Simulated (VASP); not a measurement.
# H3F2 (P1) in VASP: further runs, part 2 of 2

VASP 6.6.1. The steps go on from the part before.

### 3 Single point, PBEsol

INCAR reads:

```
SYSTEM = H3F2
PREC = Accurate ; ENCUT = 520
EDIFF = 1E-6 ; ISMEAR = -1
SIGMA = 0.05 ; LREAL = .FALSE.
LASPH = .TRUE. ; NELM = 120
ALGO = Normal ; ISIF = 2
LWAVE = .FALSE. ; LCHARG = .FALSE.
GGA = PS ; NBANDS = 16
GGA_COMPAT = .FALSE.
```

KPOINTS reads:

```
regular mesh
0
G
  3 5 6
  0 0 0
```

POSCAR reads:

```
H3F2
1.0
   -2.2143260000      4.3291880000      2.3401770000
    2.1868430000     -0.0100910000      2.3328780000
    2.1264690000      2.0955240000      0.0502830000
H F
3 2
Direct
    0.2126616760      0.4321263360      0.1844761553
    0.3919695973      0.1258865589      0.6610142591
    0.8365369431      0.7177634152      0.7844998459
    0.9852622408      0.0080229633      0.0251848654
    0.5007308550      0.4789835950      0.0078531263
```

Potentials or basis: VASP PAW PBE potentials, release 64 (H, F).

Command:

```
cat potpaw_PBE.64/H/POTCAR potpaw_PBE.64/F/POTCAR > POTCAR
mpirun -np 1 vasp_std > vasp.out
```

OUTCAR:

```text
SYSTEM = H3F2
   PREC = Accurate
   ENCUT = 520
   EDIFF = 1E-6
   ISMEAR = -1
   LREAL = .FALSE.
   LASPH = .TRUE.
   NELM = 120
   ISIF = 2
   GGA = PS

 ion  position               nearest neighbor table
   1  0.213  0.432  0.184-
   2  0.392  0.126  0.661-
   3  0.837  0.718  0.784-
   4  0.985  0.008  0.025-
   5  0.501  0.479  0.008-

  LATTYP: Found a triclinic cell.
 ALAT       =     2.9859034851
 B/A-ratio  =     1.0402353694
 C/A-ratio  =     1.8058715829
 COS(alpha) =     0.0156191045
 COS(beta)  =     0.2754409258
 COS(gamma) =     0.4495421036

  Lattice vectors:

 A1 = (  -2.1264690000,  -2.0955240000,  -0.0502830000)
 A2 = (   0.0603740000,  -2.1056150000,   2.2825950000)
 A3 = (  -4.3407950000,   2.2336640000,   2.2898940000)

Analysis of symmetry for initial positions (statically):
=====================================================================
 Subroutine PRICEL returns:
 Original cell was already a primitive cell.

 Routine SETGRP: Setting up the symmetry group for a
 triclinic supercell.

 Subroutine GETGRP returns: Found  1 space group operations
 (whereof  1 operations were pure point group operations)
 out of a pool of  2 trial point group operations.

The static configuration has the point symmetry C_1 .

Analysis of symmetry for dynamics (positions and initial velocities):
=====================================================================
 Subroutine PRICEL returns:
 Original cell was already a primitive cell.

 Routine SETGRP: Setting up the symmetry group for a
 triclinic supercell.

 Subroutine GETGRP returns: Found  1 space group operations
 (whereof  1 operations were pure point group operations)
 out of a pool of  2 trial point group operations.

The dynamic configuration has the point symmetry C_1 .

 Subroutine INISYM returns: Found  1 space group operations
 (whereof  1 operations are pure point group operations),
 and found     1 'primitive' translations

----------------------------------------------------------------------------------------

                                     Primitive cell

  volume of cell :      42.6005

  direct lattice vectors                    reciprocal lattice vectors
    -2.214326000  4.329188000  2.340177000    -0.114766440  0.113867918  0.108074759
     2.186843000 -0.010091000  2.332878000     0.110003663 -0.119427125  0.325020905
     2.126469000  2.095524000  0.050283000     0.237628174  0.241390334 -0.221708825

  length of vectors
     5.396437414  3.197609091  2.985903485     0.194466943  0.363321116  0.404834838

  position of ions in fractional coordinates (direct lattice)
     0.212661676  0.432126336  0.184476155
     0.391969597  0.125886559  0.661014259
     0.836536943  0.717763415  0.784499846
     0.985262241  0.008022963  0.025184865
     0.500730855  0.478983595  0.007853126

  ion indices of the primitive-cell ions
   primitive index   ion index
                 1           1
                 2           2
                 3           3
                 4           4
                 5           5

----------------------------------------------------------------------------------------

 KPOINTS: regular mesh

Automatic generation of k-mesh.
 Grid dimensions read from file:
 generate k-points for:    3    5    6

 Generating k-lattice:

  Cartesian coordinates                     Fractional coordinates (reciprocal lattice)
    -0.038255480  0.037955973  0.036024920     0.333333333  0.000000000 -0.000000000
     0.022000733 -0.023885425  0.065004181     0.000000000  0.200000000 -0.000000000
     0.039604696  0.040231722 -0.036951471    -0.000000000  0.000000000  0.166666667

  Length of vectors
     0.064822314  0.072664223  0.067472473

  Shift w.r.t. Gamma in fractional coordinates (k-lattice)
     0.000000000  0.000000000  0.000000000

 Subroutine IBZKPT returns following result:
 ===========================================

 Found     46 irreducible k-points:

 Following reciprocal coordinates:
            Coordinates               Weight
  0.000000  0.000000  0.000000      1.000000
  0.333333  0.000000 -0.000000      2.000000
  0.000000  0.200000 -0.000000      2.000000
  0.333333  0.200000  0.000000      2.000000
 -0.333333  0.200000  0.000000      2.000000
  0.000000  0.400000 -0.000000      2.000000
[... 16 lines left out ...]
 -0.333333 -0.200000  0.166667      2.000000
  0.000000  0.000000  0.333333      2.000000
 [... further k-points ...]
   k-points           NKPTS =     46   k-points in BZ     NKDIM =     46   number of bands    NBANDS=     16
   number of dos      NEDOS =    301   number of ions     NIONS =      5
   total plane-waves  NPLWV =  23040
   dimension x,y,z NGX =    40 NGY =   24 NGZ =   24
   dimension x,y,z NGXF=    80 NGYF=   48 NGZF=   48
   ions per type =               3   2
   NGX,Y,Z   is equivalent  to a cutoff of  12.32, 12.48, 13.36 a.u.
   NGXF,Y,Z  is equivalent  to a cutoff of  24.65, 24.96, 26.72 a.u.
 SYSTEM =  H3F2
   PREC   = accura    normal or accurate (medium, high low for compatibility)
   ISTART =      0    job   : 0-new  1-cont  2-samecut
   ICHARG =      2    charge: 1-file 2-atom 10-const
   ISPIN  =      1    spin polarized calculation?
   LNONCOLLINEAR =      F non collinear calculations
   LSORBIT =      F    spin-orbit coupling
   LASPH  =      T    aspherical Exc in radial PAW
   ENCUT  =  520.0 eV  38.22 Ry    6.18 a.u.  10.03  5.95  5.55*2*pi/ulx,y,z
   NELM   =    120;   NELMIN=  2; NELMDL= -5     # of ELM steps
   EDIFF  = 0.1E-05   stopping-criterion for ELM
   LREAL  =      F    real-space projection
   EDIFFG = 0.1E-04   stopping-criterion for IOM
   NSW    =      0    number of steps for IOM
   IBRION =     -1    ionic relax: 0-MD 1-quasi-New 2-CG
   NFREE  =      0    steps in history (QN), initial steepest desc. (CG)
   ISIF   =      2    stress and relaxation
   ISYM   =      2    0-nonsym 1-usesym 2-fastsym
   POTIM  = 0.5000    time-step for ionic-motion
   TEBEG  =    0.0;   TEEND  =   0.0 temperature during run
   PSTRESS=    0.0 pullay stress
   NELECT =      17.0000    total number of electrons
   NUPDOWN=      -1.0000    fix difference up-down
   EMIN   =  10.00;   EMAX   =-10.00  energy-range for DOS
   EFERMI =   0.00;   METHOD = LEGACY
   ISMEAR =    -1;   SIGMA  =   0.05  broadening in eV -4-tet -1-fermi 0-gaus
   EFERMI_NEDOS =   21; number of points for ismear=-14 and -15
   IALGO  =     38    algorithm
   IMIX   =      4    mixing-type and parameters
     AMIX     =   0.40;   BMIX     =  1.00
     AMIX_MAG =   1.60;   BMIX_MAG =  1.00
  volume/ion in A,a.u.               =       8.52        57.50
  Fermi-wavevector in a.u.,A,eV,Ry     =   1.205275  2.277640 19.765022  1.452688
  Thomas-Fermi vector in A             =   2.340976
   LORBIT       =      0    0 simple, 1 ext, 2 COOP (PROOUT), +10 PAW based schemes
   GGA     = PS    functional components
   LHFCALC =     F    Hartree Fock is set to
   AEXX    =    0.0000 exact exchange contribution
   IVDW    =     0    specifies the selected vdW correction
   LEPSILON=     F    determine dielectric tensor
   LRPA    =     F    only Hartree local field effects (RPA)
 non-spin polarized calculation
  energy-cutoff  :      520.00
  volume of cell :       42.60
 maximum number of plane-waves:      1161
   NGX = 19   NGY = 11   NGZ = 11

 number of electron      17.0000002 magnetization

 Free energy of the ion-electron system (eV)
  ---------------------------------------------------
  ext. energy  EPLUGINS =         0.00000000
  ---------------------------------------------------
  free energy    TOTEN  =       -13.17277517 eV

  energy without entropy =      -13.16266390  energy(sigma->0) =      -13.16771953

 E-fermi :  -0.2898     XC(G=0):  -8.8994

 val. band max:       -0.3224502918   @ k =  -0.3333   0.2000   0.3333
 cond. band min:      -0.2661562648   @ k =  -0.0000   0.4000   0.3333
 fundamental gap:      0.0562940270
 Fermi energy:        -0.2897682290

 k-point     1 :       0.0000    0.0000    0.0000
  band No.  band energies     occupation
      1     -24.9110      2.00000
      2     -23.4248      2.00000
      3      -8.8179      2.00000
      4      -5.6821      2.00000
      5      -5.3138      2.00000
      6      -4.8880      2.00000
[... 8 lines left out ...]
     15      15.5694      0.00000
     16      16.3318      0.00000
[... 420 lines left out ...]
  band No.  band energies     occupation
      1     -24.6761      2.00000
      2     -23.2212      2.00000
      3      -8.2711      2.00000
      4      -7.5241      2.00000
      5      -5.9028      2.00000
      6      -5.5820      2.00000
[... 8 lines left out ...]
     15      14.0011      0.00000
     16      16.3263      0.00000

 [... further k-points ...]
[... 5 lines left out ...]
  --------------------------------------------------------------------------------------
  -------------------------------------------------------------------------------------
  Total       -4.1489905     -4.7482216     -5.1302711     -0.3706398     -1.1429339      1.0231883
  in kB     -156.0408102   -178.5774966   -192.9461269    -13.9395198    -42.9849932     38.4814393
  external PRESSURE =    -175.8548112 kB  Pullay stress =       0.0000000 kB

 VOLUME and BASIS-vectors are now :
 -----------------------------------------------------------------------------
  energy-cutoff  :      520.00
  volume of cell :       42.60
      direct lattice vectors                 reciprocal lattice vectors
    -2.214326000  4.329188000  2.340177000    -0.114766440  0.113867918  0.108074759
     2.186843000 -0.010091000  2.332878000     0.110003663 -0.119427125  0.325020905
     2.126469000  2.095524000  0.050283000     0.237628174  0.241390334 -0.221708825

 POSITION                                       TOTAL-FORCE (eV/Angst)
 -----------------------------------------------------------------------------------
      0.86637      1.30287      1.51504        -0.698274      0.771685      0.698381
      0.81297      3.08081      1.24419        -0.341430     -0.660360      0.365006
      1.38548      5.25822      3.67155         0.266971      0.158427      0.622457
     -2.11059      4.31808      2.32567        -0.398078     -0.261000     -0.969887
     -0.04462      2.17938      2.28960         1.170811     -0.008752     -0.715957
 -----------------------------------------------------------------------------------
    total drift:                               -0.000004      0.000352     -0.000113

  FREE ENERGIE OF THE ION-ELECTRON SYSTEM (eV)
  ---------------------------------------------------
  free  energy   TOTEN  =       -13.1727751678 eV

  energy  without entropy=      -13.1626638962  energy(sigma->0) =      -13.16771953
```

Run time: 33 s. Hardware: 1 thread of Intel Xeon 8481C, shared host; peak memory 0.16 GiB.

Results:

```yaml
Free_energy: -13.1728 eV
Pressure: -17.6 GPa
Largest_force: 1.372 eV/Å
Band_gap_on_the_k_mesh: zero (an odd number of electrons rules out a gap without spin polarisation)
```

Forces on the atoms (eV/Å):
```
H   -0.698  0.772  0.698
H   -0.341 -0.660  0.365
H    0.267  0.158  0.622
F   -0.398 -0.261 -0.970
F    1.171 -0.009 -0.716
```

Caveat: the k points lie up to 0.44 Å⁻¹ apart, too coarse for converged energies and pressures of a metal; the PAW data sets were made with another functional, which shifts forces and pressure a little; an odd number of electrons without spin polarisation forces a metal; a magnetic or distorted state may lie lower.

### 4 Single point, PBEsol

INCAR reads:

```
SYSTEM = H3F2
PREC = Accurate
ENCUT = 520
EDIFF = 1E-6
ISMEAR = -1
SIGMA = 0.05
LREAL = .FALSE.
LASPH = .TRUE.
NELM = 120
ALGO = Normal
ISIF = 2
LWAVE = .FALSE.
LCHARG = .TRUE.
GGA = PS
LELF = .TRUE.
LVHAR = .TRUE.
NBANDS = 16
GGA_COMPAT = .FALSE.
```

KPOINTS reads:

```
Automatic mesh
0
G
  3 5 6
  0 0 0
```

POSCAR reads:

```
H3F2
1.0
   -2.2143260000      4.3291880000      2.3401770000
    2.1868430000     -0.0100910000      2.3328780000
    2.1264690000      2.0955240000      0.0502830000
H F
3 2
Direct
    0.1470495025      0.4102125181      0.2108143419
    0.3727923219      0.1203114847      0.7278198755
    0.8680401747      0.6838939388      0.7462009816
    0.9900920168      0.0044718853      0.0192126874
    0.4979747652      0.4839141532      0.0134881776
```

Potentials or basis: VASP PAW PBE potentials, release 64 (H, F).

Command:

```
cat potpaw_PBE.64/H/POTCAR potpaw_PBE.64/F/POTCAR > POTCAR
mpirun -np 1 vasp_std > vasp.out
```

OUTCAR:

```text
SYSTEM = H3F2
   PREC = Accurate
   ENCUT = 520
   EDIFF = 1E-6
   ISMEAR = -1
   LREAL = .FALSE.
   LASPH = .TRUE.
   NELM = 120
   ISIF = 2
   GGA = PS

 ion  position               nearest neighbor table
   1  0.147  0.410  0.211-
   2  0.373  0.120  0.728-
   3  0.868  0.684  0.746-
   4  0.990  0.004  0.019-
   5  0.498  0.484  0.013-
[... 643 lines left out ...]
      4      -6.9978      2.00000
      5      -5.7953      2.00000
      6      -5.5268      2.00000
[... 8 lines left out ...]
     15      14.1633      0.00000
     16      16.0492      0.00000

 [... further k-points ...]
[... 5 lines left out ...]
  --------------------------------------------------------------------------------------
  -------------------------------------------------------------------------------------
  Total       -4.6990140     -4.8264226     -5.5231785     -0.3486587     -0.2414107      0.7482254
  in kB     -176.7268295   -181.5185851   -207.7231176    -13.1128247     -9.0792995     28.1402657
  external PRESSURE =    -188.6561774 kB  Pullay stress =       0.0000000 kB

 VOLUME and BASIS-vectors are now :
 -----------------------------------------------------------------------------
  energy-cutoff  :      520.00
  volume of cell :       42.60
      direct lattice vectors                 reciprocal lattice vectors
    -2.214326000  4.329188000  2.340177000    -0.114766440  0.113867918  0.108074759
     2.186843000 -0.010091000  2.332878000     0.110003663 -0.119427125  0.325020905
     2.126469000  2.095524000  0.050283000     0.237628174  0.241390334 -0.221708825

 POSITION                                       TOTAL-FORCE (eV/Angst)
 -----------------------------------------------------------------------------------
      1.01974      1.07423      1.31170        -0.301067      0.204345      0.278711
      0.98530      3.13784      1.18967        -0.436270     -0.290163      0.553423
      1.16022      5.31469      3.66433         0.154220     -0.276069      0.249158
     -2.14175      4.32651      2.32839        -0.247708      0.427447     -0.416714
     -0.01575      2.17921      2.29494         0.830826     -0.065560     -0.664579
 -----------------------------------------------------------------------------------
    total drift:                                0.000123     -0.000117     -0.000140

  FREE ENERGIE OF THE ION-ELECTRON SYSTEM (eV)
  ---------------------------------------------------
  free  energy   TOTEN  =       -12.7292984551 eV

  energy  without entropy=      -12.7181748288  energy(sigma->0) =      -12.72373664
```

It took 21 s on 1 thread of AMD EPYC 7R43 (Zen 3), shared host; peak memory 0.13 GiB.

What came out:

| Item | Value |
| --- | --- |
| Free energy | -12.7293 eV |
| Pressure | -18.9 GPa |
| Largest force | 1.066 eV/Å |
| Band gap on the k mesh | zero (an odd number of electrons rules out a gap without spin polarisation) |

Forces on the atoms (eV/Å):
```
H   -0.301  0.204  0.279
H   -0.436 -0.290  0.553
H    0.154 -0.276  0.249
F   -0.248  0.427 -0.417
F    0.831 -0.066 -0.665
```

Stress tensor (GPa, compression positive):
```
-17.67  -1.31   2.81
 -1.31 -18.15  -0.91
  2.81  -0.91 -20.77
```

Caveat: the k points lie up to 0.44 Å⁻¹ apart, too coarse for converged energies and pressures of a metal; the nearest neighbours stand farther apart than a usual bond; the PAW data sets were made with another functional, which shifts forces and pressure a little; an odd number of electrons without spin polarisation forces a metal; a magnetic or distorted state may lie lower.

### 5 Overview

| cell | gap on the mesh (eV) | pressure (GPa) | largest force (eV/Å) |
| --- | --- | --- | --- |
| as given, atomic positions A | none | -18.8 | 1.03 |
| as given, atomic positions B | none | -17.6 | 1.37 |
| as given, atomic positions C | none | -18.9 | 1.07 |

Alike in all rows: task single point; level PBEsol; potentials or basis VASP PAW PBE potentials, release 64 (H, F); no spin polarisation; k mesh 3 × 5 × 6; cutoff (eV) 520; smearing fermi-dirac 0.05 eV.

Caveats: all runs use coarse meshes; the PAW data sets were made with another functional, which shifts forces and pressure a little; an odd number of electrons without spin polarisation forces a metal; a magnetic or distorted state may lie lower; the nearest neighbours stand farther apart than a usual bond (at least some runs).

Total energies depend on the potentials used, so only differences within one code and one set of settings carry meaning.

The gap in the log of VASP goes by the Fermi energy; the results here count the filled bands.